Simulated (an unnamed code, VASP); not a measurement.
## Cu in VASP and in the unnamed code

The input INCAR:

```
SYSTEM = Cu
ALGO     = Fast           ! electronic algorithm
EDIFF    = 1E-7           ! SCF threshold, eV
ENCUT    = 520            ! plane-wave cutoff, eV
GGA      = PE             ! functional
ISIF     = 2              ! what is computed and relaxed
ISMEAR   = 0              ! smearing method
LASPH    = .TRUE.         ! aspherical terms in the spheres
LCHARG   = .FALSE.        ! write CHGCAR
LREAL    = .FALSE.        ! projectors in reciprocal space
LWAVE    = .FALSE.        ! write WAVECAR
NBANDS   = 54             ! bands
NELM     = 60             ! most SCF steps
PREC     = Accurate       ! precision mode
SIGMA    = 0.15           ! smearing width, eV
```

File KPOINTS:

```
k-points
0
G
  12 12 12
  0 0 0
```

POSCAR

```
Cu
1.0
   -3.6150000000      3.6150000000      0.0000000000
   -3.6150000000      0.0000000000      3.6150000000
    0.0000000000      3.6150000000      3.6150000000
Cu
8
Direct
   -0.0746887967     -0.0746887967      0.0746887967
    0.5000000000      0.0000000000      0.0000000000
    0.0000000000      0.5000000000      0.0000000000
    0.0000000000      0.0000000000      0.5000000000
    0.5000000000      0.5000000000      0.0000000000
    0.5000000000      0.0000000000      0.5000000000
    0.0000000000      0.5000000000      0.5000000000
    0.5000000000      0.5000000000      0.5000000000
```

Input for the unnamed code:

```yaml
crystal:
  lattice:
    - [-3.615, 3.615, 0.0]
    - [-3.615, 0.0, 3.615]
    - [0.0, 3.615, 3.615]
  atoms:
    - { symbol: Cu, position: [-0.0746887967, -0.0746887967, 0.0746887967] }
    - { symbol: Cu, position: [0.5, 0.0, 0.0] }
    - { symbol: Cu, position: [0.0, 0.5, 0.0] }
    - { symbol: Cu, position: [0.0, 0.0, 0.5] }
    - { symbol: Cu, position: [0.5, 0.5, 0.0] }
    - { symbol: Cu, position: [0.5, 0.0, 0.5] }
    - { symbol: Cu, position: [0.0, 0.5, 0.5] }
    - { symbol: Cu, position: [0.5, 0.5, 0.5] }
basis:
  ecutwfc: 420
kpoints:
  mp_grid: { grid: [12, 12, 12] }
hamiltonian:
  xc: pbe
scf:
  occupations: { method: gaussian, width: 0.15 }
output:
  forces: true
  stress: true
  eigenvalues: true
```

Alike in both runs: task single point; functional PBE; k mesh 12 × 12 × 12; occupations gaussian, width 0.15 eV; no spin polarisation.

|  | VASP | unnamed code |
| --- | --- | --- |
| version | VASP 6.6.1 | unnamed code |
| potentials or method | VASP PAW PBE potentials, release 64 (Cu) | scalar-relativistic, plane waves, PAW |
| plane-wave cutoff (eV) | 520 | 420 |
| valence electrons in the cell | 88 | 152 |

The unnamed code gave:

* gap on the k mesh at the Fermi level (eV): none
* pressure (GPa): 8.1
* traceless stress, the component that is largest in VASP (GPa): -1.35
* rms of the force components (eV/Å): 1.210

**Question.** Estimate VASP's values.

**Answer.** gap on the k mesh at the Fermi level (eV): none; pressure (GPa): 8.7; traceless stress, the component that is largest in VASP (GPa): -1.36; rms of the force components (eV/Å): 1.216.

Atom by atom the forces differ by 0.006 eV/Å (rms over components). A gap of «none» marks a metal or a gap that the smearing closes. The functional is the same, so the differences come from potentials, cutoffs and numerics. VASP's potentials hold 88 valence electrons a cell and the unnamed code's 152, so a difference there can come from the potentials and not from the codes.

How long it took:

- unnamed code: 57 s of wall time on 2 threads of an Intel Xeon Platinum 8375C (Ice Lake), started by `dft run input.yaml --threads 2 --pin off --max-ram 5120MiB --backend cpu --events-out ev --progress --plain --runs-dir out`.

Each time is that of a single run on a shared host, so it is rough. A time includes anything else that the run computed. The unnamed code was a development build.
